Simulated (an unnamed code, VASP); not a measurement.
Sb: VASP beside the unnamed code

File INCAR:

```
  PREC = Accurate
  ENCUT = 600
  EDIFF = 1E-7
  ISMEAR = 0
  SIGMA = 0.02
  LREAL = F
  LASPH = T
  NELM = 60
  ALGO = Normal
  ISIF = 3
  LWAVE = F
  LCHARG = F
  GGA = PE
  IBRION = 2
  NSW = 100
  EDIFFG = -0.01
```

KPOINTS

```
Automatic mesh
0
Gamma
  6 6 6
```

The input POSCAR:

```
Sb
1.0
    5.6352480262      3.2535119649      1.9310961179
   -5.6352480262      3.2535119649      1.9310961179
    0.0000000000     -6.5070239298      1.9310961179
Sb
6
Direct
    0.4343718521      0.2630538564      0.9830772508
    0.9830772508      0.4343718521      0.2630538564
    0.2630538564      0.9830772508      0.4343718521
    0.5656281479      0.7369461436      0.0169227492
    0.0169227492      0.5656281479      0.7369461436
    0.7369461436      0.0169227492      0.5656281479
```

Input for the unnamed code:

```yaml
crystal:
  lattice:
    - [5.6352480282, 3.253511966, 1.9310961158]
    - [-5.6352480282, 3.253511966, 1.9310961158]
    - [0.0, -6.507023932, 1.9310961158]
  atoms:
    - { symbol: Sb, position: [0.4343718519, 0.2630538564, 0.9830772509] }
    - { symbol: Sb, position: [0.9830772509, 0.4343718519, 0.2630538564] }
    - { symbol: Sb, position: [0.2630538564, 0.9830772509, 0.4343718519] }
    - { symbol: Sb, position: [0.5656281481, 0.7369461436, 0.0169227491] }
    - { symbol: Sb, position: [0.0169227491, 0.5656281481, 0.7369461436] }
    - { symbol: Sb, position: [0.7369461436, 0.0169227491, 0.5656281481] }
basis:
  ecutwfc: 420
kpoints:
  mp_grid: { grid: [6, 6, 6] }
hamiltonian:
  xc: pbe
scf:
  occupations: { method: gaussian, width: 0.02 }
output:
  forces: true
  stress: true
  eigenvalues: true
  write_density: true
  write_potential: true
  elf: true
  volumetric_format: npy
relax:
  adjacent_minimum: "off"
  f_tol: 0.01
  max_steps: 80
  cell: { stress_tol: 0.05 }
```

Alike in both runs: task relaxation of cell and atoms; functional PBE; k mesh 6 × 6 × 6; occupations gaussian, width 0.02 eV; no spin polarisation.

```csv
,VASP,unnamed code
version,VASP 6.6.1,unnamed code
potentials or method,"VASP PAW PBE potentials, release 64 (Sb)","scalar-relativistic, plane waves, PAW"
plane-wave cutoff (eV),600,420
valence electrons in the cell,30,90
```

The unnamed code gave:

```
gap on the k mesh at the Fermi level, each at its own relaxed structure (eV)  : 0.38
relaxed volume (Å³/atom)                                                      : 35.31
relaxed length of the cell vector where the two differ most in proportion (Å) : 6.762
```

Problem. Estimate VASP's values.

Solution. gap on the k mesh at the Fermi level, each at its own relaxed structure (eV): 0.35; relaxed volume (Å³/atom): 35.11; relaxed length of the cell vector where the two differ most in proportion (Å): 6.754.

VASP's potentials hold 30 valence electrons a cell and the unnamed code's 90, so a difference there can come from the potentials and not from the codes.

Spin-orbit coupling is off throughout.

Time and hardware:

- unnamed code: 6.1 min of wall time on 1 thread of an Intel Xeon at 2.5 GHz (Skylake/Cascade Lake), started by `dft run input.yaml --threads 1 --pin off --max-ram 2560MiB --backend cpu --events-out ev --progress --plain --runs-dir out`.

Each run was timed once on a shared host, so it is rough. The unnamed code's time covers its whole relaxation, of 7 steps. The unnamed code was a development build.
